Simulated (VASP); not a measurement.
Write the native input for VASP 6.6.1 that does the following.

```
Task                   : single point
Functional             : PBE
Potentials or basis    : VASP PAW PBE potentials, release 64 (Ni)
Cutoff                 : 600 eV
k mesh                 : 8 × 8 × 8
Occupations            : fermi-dirac, width 0.1 eV
Spin                   : collinear spin, ferromagnetic start
Starting moments       : [0.8] μB
Dipole correction      : no
Further INCAR settings : ALGO = Normal; EDIFF = 1e-06; NBANDS = 15
```

The structure of Ni lies in POSCAR:

```
Ni
1.0
    0.0000000000      1.7115700000      1.7115700000
    1.7115700000      0.0000000000      1.7115700000
    1.7115700000      1.7115700000      0.0000000000
Ni
1
Direct
    0.0000000000      0.0000000000      0.0000000000
```

The input as run:

INCAR

```
SYSTEM = Ni
PREC = Accurate ; ENCUT = 600
EDIFF = 1E-6 ; ISMEAR = -1
SIGMA = 0.1 ; LREAL = .False.
LASPH = .True. ; NELM = 200
ALGO = Normal ; ISIF = 2
LWAVE = .False. ; LCHARG = .False.
ISPIN = 2 ; MAGMOM = 0.8
LORBIT = 11 ; LMAXMIX = 4
GGA = PE ; NBANDS = 15
GGA_COMPAT = .False.
```

KPOINTS

```
Automatic mesh
0
Gamma
  8 8 8
  0 0 0
```

Potentials or basis: VASP PAW PBE potentials, release 64 (Ni).

The run is started by

```sh
$ cat potpaw_PBE.64/Ni/POTCAR > POTCAR
$ mpirun -np 1 vasp_std > vasp.out
```

Results of the run:

| Item | Value |
| --- | --- |
| Pressure | 20.4 GPa |
| Net moment | 0.69 μB per cell |
| Site moments | Ni +0.69 μB |
| Valence electrons inside the program's atomic spheres | Ni 9.47 |

Caveat: the k points lie up to 0.40 Å⁻¹ apart.

Run time: 14 s on 1 thread of Intel Xeon 8481C, with other jobs on the host, peak memory 0.14 GiB.
